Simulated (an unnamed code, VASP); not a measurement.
# Two plane-wave programs on Tl

```
Tl
1.0
     2.13789    1.23431    3.96445
    -2.13789    1.23431    3.96445
     0.00000   -2.46862    3.96445
Tl
2
Cartesian
  0.0000 0.0000 2.7062
  0.0000 0.0000 9.1871
```

Alike in both runs: task relaxation of cell and atoms; functional PBE; k mesh 6 × 6 × 6; occupations gaussian, width 0.1 eV; no spin polarisation.

|  | VASP | unnamed code |
| --- | --- | --- |
| version | VASP 6.6.1 | unnamed code |
| potentials or method | VASP PAW PBE potentials, release 64 (Tl_d) | scalar-relativistic, plane waves, PAW |
| plane-wave cutoff (eV) | 600 | 420 |
| valence electrons in the cell | 26 | 26 |

The unnamed code gave:

- gap on the k mesh at the Fermi level, each at its own relaxed structure (eV): none
- relaxed volume (Å³/atom): 31.04
- relaxed length of the cell vector where the two differ most in proportion (Å): 5.876

Task: Estimate VASP's values.

Result: gap on the k mesh at the Fermi level, each at its own relaxed structure (eV): none; relaxed volume (Å³/atom): 31.18; relaxed length of the cell vector where the two differ most in proportion (Å): 5.822.

A gap of «none» marks a metal or a gap that the smearing closes.

Spin-orbit coupling is off throughout.
